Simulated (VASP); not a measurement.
# CaGaAs (P-6m2) in VASP: single point with PBE

Aim: the single point of CaGaAs with PBE.

All numbers are computed with VASP 6.6.1; they aren't measurements. Logs are shortened: lines on timing, memory, paths and dates and some standing lists are left out, and cuts for length are marked.

**1. The cell of the first run**

The structure is hexagonal, space group P-6m2 (No. 187). The conventional cell has a = 4.481 Å, b = 4.481 Å, c = 4.086 Å, α = 90.00°, β = 90.00°, γ = 120.00°. Ca (site symmetry -6m2) has 6 As at 3.30 Å and 6 Ga at 3.30 Å and 2 Ca at 4.09 Å within 4.3 Å. Ga (site symmetry -6m2) has 3 As at 2.59 Å and 6 Ca at 3.30 Å within 3.4 Å. As (site symmetry -6m2) has 3 Ga at 2.59 Å and 6 Ca at 3.30 Å within 3.4 Å.

**2. Single point, PBE**

The input, INCAR:

```
SYSTEM = CaGaAs
PREC     = Accurate       ! precision mode
ENCUT    = 500            ! plane-wave cutoff, eV
EDIFF    = 1E-6           ! SCF threshold, eV
ISMEAR   = 0              ! smearing method
SIGMA    = 0.2            ! smearing width, eV
LREAL    = .False.        ! projectors in reciprocal space
LASPH    = .True.         ! aspherical terms in the spheres
NELM     = 120            ! most SCF steps
ALGO     = Normal         ! electronic algorithm
ISIF     = 2              ! what is computed and relaxed
LWAVE    = .False.        ! write WAVECAR
LCHARG   = .False.        ! write CHGCAR
GGA      = PE             ! functional
NBANDS   = 37             ! bands
GGA_COMPAT= .False.
```

The input, KPOINTS:

```
Automatic mesh
0
Gamma
  6 6 4
  0 0 0
```

The input, POSCAR:

```
CaGaAs
1.0
    0.0000000000      0.0000000000      4.0857681368
    4.4812860396      0.0000000030      0.0000000000
   -0.0000000052      7.7618151038      0.0000000000
Ca Ga As
2 2 2
Direct
    0.0000000000      1.0000000000      0.0000000000
    1.0000000000      0.5000000000      0.5000000000
    0.5000000000      0.5000000000      0.1666666667
    0.5000000000      1.0000000000      0.6666666667
    0.5000000000      1.0000000000      0.3333333333
    0.5000000000      0.5000000000      0.8333333333
```

Potentials or basis: VASP PAW PBE potentials, release 64 (Ca_sv, Ga_d, As).

The run is started by

```sh
> cat potpaw_PBE.64/Ca_sv/POTCAR potpaw_PBE.64/Ga_d/POTCAR potpaw_PBE.64/As/POTCAR > POTCAR
> mpirun -np 1 vasp_std > vasp.out
```

OUTCAR:

```text
SYSTEM = CaGaAs
   PREC = Accurate
   ENCUT = 500
   EDIFF = 1E-6
   ISMEAR = 0
   LREAL = .False.
   LASPH = .True.
   NELM = 120
   ISIF = 2
   GGA = PE

 ion  position               nearest neighbor table
   1  0.000  0.000  0.000-
   2  0.000  0.500  0.500-
   3  0.500  0.500  0.167-   5 2.59   5 2.59   6 2.59
   4  0.500  0.000  0.667-   6 2.59   6 2.59   5 2.59
   5  0.500  0.000  0.333-   3 2.59   3 2.59   4 2.59
   6  0.500  0.500  0.833-   4 2.59   4 2.59   3 2.59

  LATTYP: Found a simple orthorhombic cell.
 ALAT       =     4.0857681368
 B/A-ratio  =     1.0968038052
 C/A-ratio  =     1.8997199165

  Lattice vectors:

 A1 = (   0.0000000000,   0.0000000000,   4.0857681368)
 A2 = (   4.4812860396,   0.0000000030,   0.0000000000)
 A3 = (  -0.0000000052,   7.7618151038,   0.0000000000)

Analysis of symmetry for initial positions (statically):
=====================================================================
 Subroutine PRICEL returns following result:

  LATTYP: Found a hexagonal cell.
 ALAT       =     4.4812860396
 C/A-ratio  =     0.9117400899

  Lattice vectors:

 A1 = (  -4.4812860396,  -0.0000000030,   0.0000000000)
 A2 = (   2.2406430224,  -3.8809075504,   0.0000000000)
 A3 = (   0.0000000000,   0.0000000000,   4.0857681368)

   2 primitive cells build up your supercell.

 Routine SETGRP: Setting up the symmetry group for a
 simple orthorhombic supercell.

 Subroutine GETGRP returns: Found  4 space group operations
 (whereof  4 operations were pure point group operations)
 out of a pool of  8 trial point group operations.

The static configuration has the point symmetry C_2v.

Analysis of symmetry for dynamics (positions and initial velocities):
=====================================================================
 Subroutine PRICEL returns following result:

  LATTYP: Found a hexagonal cell.
 ALAT       =     4.4812860396
 C/A-ratio  =     0.9117400899

  Lattice vectors:

 A1 = (  -4.4812860396,  -0.0000000030,   0.0000000000)
 A2 = (   2.2406430224,  -3.8809075504,   0.0000000000)
 A3 = (   0.0000000000,   0.0000000000,   4.0857681368)

   2 primitive cells build up your supercell.

 Routine SETGRP: Setting up the symmetry group for a
 simple orthorhombic supercell.

 Subroutine GETGRP returns: Found  4 space group operations
 (whereof  4 operations were pure point group operations)
 out of a pool of  8 trial point group operations.

The dynamic configuration has the point symmetry C_2v.

 Subroutine INISYM returns: Found  4 space group operations
 (whereof  4 operations are pure point group operations),
 and found     2 'primitive' translations

----------------------------------------------------------------------------------------

                                     Primitive cell

  volume of cell :      71.0575

  direct lattice vectors                    reciprocal lattice vectors
    -4.481286040 -0.000000003  0.000000000    -0.223150228 -0.128835844  0.000000000
     2.240643022 -3.880907550  0.000000000     0.000000000 -0.257671688  0.000000000
     0.000000000  0.000000000  4.085768137     0.000000000  0.000000000  0.244752019

  length of vectors
     4.481286040  4.481286040  4.085768137     0.257671688  0.257671688  0.244752019

  position of ions in fractional coordinates (direct lattice)
     0.000000000  0.000000000  0.000000000
     0.333333333  0.666666667  0.500000000
     0.666666667  0.333333333  0.500000000

  ion indices of the primitive-cell ions
   primitive index   ion index
                 1           1
                 2           4
                 3           5

----------------------------------------------------------------------------------------

 KPOINTS: Automatic mesh

Automatic generation of k-mesh.
 Grid dimensions read from file:
 generate k-points for:    6    6    4

 Generating k-lattice:

  Cartesian coordinates                     Fractional coordinates (reciprocal lattice)
     0.000000000  0.000000000  0.040792003     0.166666667  0.000000000  0.000000000
     0.037191705  0.000000000  0.000000000     0.000000000  0.166666667  0.000000000
    -0.000000000  0.032208961  0.000000000     0.000000000 -0.000000000  0.250000000

  Length of vectors
     0.040792003  0.037191705  0.032208961

  Shift w.r.t. Gamma in fractional coordinates (k-lattice)
     0.000000000  0.000000000  0.000000000

 Subroutine IBZKPT returns following result:
 ===========================================

 Found     48 irreducible k-points:

 Following reciprocal coordinates:
            Coordinates               Weight
  0.000000  0.000000  0.000000      1.000000
  0.166667  0.000000  0.000000      2.000000
  0.333333  0.000000  0.000000      2.000000
  0.500000  0.000000  0.000000      1.000000
  0.000000  0.166667  0.000000      2.000000
  0.166667  0.166667  0.000000      4.000000
[... 16 lines left out ...]
  0.333333  0.166667  0.250000      8.000000
  0.500000  0.166667  0.250000      4.000000
 [... further k-points ...]
   k-points           NKPTS =     48   k-points in BZ     NKDIM =     48   number of bands    NBANDS=     37
   number of dos      NEDOS =    301   number of ions     NIONS =      6
   total plane-waves  NPLWV =  64800
   dimension x,y,z NGX =    30 NGY =   36 NGZ =   60
   dimension x,y,z NGXF=    60 NGYF=   72 NGZF=  120
   ions per type =               2   2   2
   NGX,Y,Z   is equivalent  to a cutoff of  12.21, 13.36, 12.85 a.u.
   NGXF,Y,Z  is equivalent  to a cutoff of  24.41, 26.71, 25.70 a.u.
 SYSTEM =  CaGaAs
   PREC   = accura    normal or accurate (medium, high low for compatibility)
   ISTART =      0    job   : 0-new  1-cont  2-samecut
   ICHARG =      2    charge: 1-file 2-atom 10-const
   ISPIN  =      1    spin polarized calculation?
   LNONCOLLINEAR =      F non collinear calculations
   LSORBIT =      F    spin-orbit coupling
   LASPH  =      T    aspherical Exc in radial PAW
   ENCUT  =  500.0 eV  36.75 Ry    6.06 a.u.   7.45  8.17 14.15*2*pi/ulx,y,z
   NELM   =    120;   NELMIN=  2; NELMDL= -5     # of ELM steps
   EDIFF  = 0.1E-05   stopping-criterion for ELM
   LREAL  =      F    real-space projection
   EDIFFG = 0.1E-04   stopping-criterion for IOM
   NSW    =      0    number of steps for IOM
   IBRION =     -1    ionic relax: 0-MD 1-quasi-New 2-CG
   NFREE  =      0    steps in history (QN), initial steepest desc. (CG)
   ISIF   =      2    stress and relaxation
   ISYM   =      2    0-nonsym 1-usesym 2-fastsym
   POTIM  = 0.5000    time-step for ionic-motion
   TEBEG  =    0.0;   TEEND  =   0.0 temperature during run
   PSTRESS=    0.0 pullay stress
   NELECT =      56.0000    total number of electrons
   NUPDOWN=      -1.0000    fix difference up-down
   EMIN   =  10.00;   EMAX   =-10.00  energy-range for DOS
   EFERMI =   0.00;   METHOD = LEGACY
   ISMEAR =     0;   SIGMA  =   0.20  broadening in eV -4-tet -1-fermi 0-gaus
   EFERMI_NEDOS =   21; number of points for ismear=-14 and -15
   IALGO  =     38    algorithm
   IMIX   =      4    mixing-type and parameters
     AMIX     =   0.40;   BMIX     =  1.00
     AMIX_MAG =   1.60;   BMIX_MAG =  1.00
  volume/ion in A,a.u.               =      23.69       159.84
  Fermi-wavevector in a.u.,A,eV,Ry     =   1.200211  2.268070 19.599281  1.440507
  Thomas-Fermi vector in A             =   2.336053
   LORBIT       =      0    0 simple, 1 ext, 2 COOP (PROOUT), +10 PAW based schemes
   GGA     = PE    functional components
   LHFCALC =     F    Hartree Fock is set to
   AEXX    =    0.0000 exact exchange contribution
   IVDW    =     0    specifies the selected vdW correction
   LEPSILON=     F    determine dielectric tensor
   LRPA    =     F    only Hartree local field effects (RPA)
 non-spin polarized calculation
 Gauss-broadening in eV      SIGMA  =   0.20
  energy-cutoff  :      500.00
  volume of cell :      142.11
 maximum number of plane-waves:      3640
 NGX is ok and might be reduce to    30
   NGX = 15   NGY = 17   NGZ = 29

 number of electron      56.0000009 magnetization

 Free energy of the ion-electron system (eV)
  ---------------------------------------------------
  ext. energy  EPLUGINS =         0.00000000
  ---------------------------------------------------
  free energy    TOTEN  =       -22.48388571 eV

  energy without entropy =      -22.42137545  energy(sigma->0) =      -22.45263058

 E-fermi :   4.3918     XC(G=0):  -9.6824

 val. band max:        4.3906367462   @ k =   0.0000   0.1667   0.2500
 cond. band min:       4.4137889662   @ k =   0.0000   0.1667   0.5000
 fundamental gap:      0.0231522200
 Fermi energy:         4.3917922387

 k-point     1 :       0.0000    0.0000    0.0000
  band No.  band energies     occupation
      1     -36.9959      2.00000
      2     -36.9943      2.00000
      3     -18.0286      2.00000
      4     -18.0173      2.00000
      5     -18.0132      2.00000
      6     -17.9971      2.00000
[... 29 lines left out ...]
     36       7.8475      0.00000
     37       7.8724      0.00000

 k-point     2 :       0.1667    0.0000    0.0000
  band No.  band energies     occupation
      1     -36.9951      2.00000
      2     -36.9936      2.00000
      3     -18.0337      2.00000
      4     -18.0276      2.00000
      5     -18.0256      2.00000
      6     -17.9955      2.00000
[... 29 lines left out ...]
     36       8.0927      0.00000
     37       8.1143      0.00000

 k-point     3 :       0.3333    0.0000    0.0000
  band No.  band energies     occupation
      1     -36.9937      2.00000
      2     -36.9922      2.00000
      3     -18.0661      2.00000
      4     -18.0562      2.00000
      5     -18.0196      2.00000
      6     -17.9921      2.00000
[... 29 lines left out ...]
     36       7.9807      0.00000
     37       8.2345      0.00000

 k-point     4 :       0.5000    0.0000    0.0000
  band No.  band energies     occupation
      1     -36.9930      2.00000
      2     -36.9915      2.00000
      3     -18.0821      2.00000
      4     -18.0704      2.00000
      5     -18.0166      2.00000
      6     -17.9905      2.00000
[... 29 lines left out ...]
     36       8.2849      0.00000
     37       8.5758      0.00000
[... 683 lines left out ...]
      1     -36.9947      2.00000
      2     -36.9937      2.00000
      3     -18.0318      2.00000
      4     -18.0281      2.00000
      5     -18.0191      2.00000
      6     -18.0006      2.00000
[... 29 lines left out ...]
     36       8.0769      0.00000
     37       8.1267      0.00000

 k-point    23 :       0.3333    0.1667    0.2500
  band No.  band energies     occupation
      1     -36.9932      2.00000
      2     -36.9923      2.00000
      3     -18.0629      2.00000
      4     -18.0569      2.00000
      5     -18.0138      2.00000
      6     -17.9967      2.00000
[... 29 lines left out ...]
     36       7.9417      0.00000
     37       8.2644      0.00000

 k-point    24 :       0.5000    0.1667    0.2500
  band No.  band energies     occupation
      1     -36.9925      2.00000
      2     -36.9916      2.00000
      3     -18.0784      2.00000
      4     -18.0712      2.00000
      5     -18.0111      2.00000
      6     -17.9947      2.00000
[... 29 lines left out ...]
     36       8.2399      0.00000
     37       8.4557      0.00000

 [... further k-points ...]

------------------------ aborting loop because EDIFF is reached ----------------------------------------

  FORCE on cell =-STRESS in cart. coord.  units (eV):
  Direction    XX          YY          ZZ          XY          YZ          ZX
  --------------------------------------------------------------------------------------
  -------------------------------------------------------------------------------------
  Total       -0.0834473      0.1260440      0.0493638     -0.0000000      0.0000000     -0.0000000
  in kB       -0.9407695      1.4209971      0.5565181     -0.0000000      0.0000000     -0.0000000
  external PRESSURE =       0.3455819 kB  Pullay stress =       0.0000000 kB

 VOLUME and BASIS-vectors are now :
 -----------------------------------------------------------------------------
  energy-cutoff  :      500.00
  volume of cell :      142.11
      direct lattice vectors                 reciprocal lattice vectors
     0.000000000  0.000000000  4.085768137     0.000000000  0.000000000  0.244752019
     4.481286040  0.000000003  0.000000000     0.223150228  0.000000000  0.000000000
    -0.000000005  7.761815104  0.000000000    -0.000000000  0.128835844  0.000000000

 POSITION                                       TOTAL-FORCE (eV/Angst)
 -----------------------------------------------------------------------------------
      0.00000      0.00000      0.00000        -0.000000      0.008975     -0.000000
      2.24064      3.88091      0.00000        -0.000000      0.008975     -0.000000
      2.24064      1.29364      2.04288         0.000000     -0.048174     -0.000000
     -0.00000      5.17454      2.04288         0.000000     -0.048174     -0.000000
     -0.00000      2.58727      2.04288        -0.000000      0.039198     -0.000000
      2.24064      6.46818      2.04288        -0.000000      0.039198      0.000000
 -----------------------------------------------------------------------------------
    total drift:                               -0.000000     -0.000284      0.000000

  FREE ENERGIE OF THE ION-ELECTRON SYSTEM (eV)
  ---------------------------------------------------
  free  energy   TOTEN  =       -22.4838857055 eV

  energy  without entropy=      -22.4213754505  energy(sigma->0) =      -22.45263058
```

It took 3.3 min on 1 thread of Intel Xeon (Emerald Rapids), shared host; peak memory 0.39 GiB.

Results:

```
Free energy            : -22.4839 eV
Pressure               : 0.0 GPa
Largest force          : 0.048 eV/Å
Band gap on the k mesh : zero (bands 28 and 29 overlap by 1.34 eV)
```

Forces on the atoms (eV/Å):
```
Ca   0.000  0.009  0.000
Ca   0.000  0.009  0.000
Ga   0.000 -0.048  0.000
Ga   0.000 -0.048  0.000
As   0.000  0.039  0.000
As   0.000  0.039  0.000
```

Stress tensor (GPa, compression positive):
```
-0.09  0.00  0.00
 0.00  0.14  0.00
 0.00  0.00  0.06
```

The gap in the log of VASP goes by the Fermi energy; the results here count the filled bands.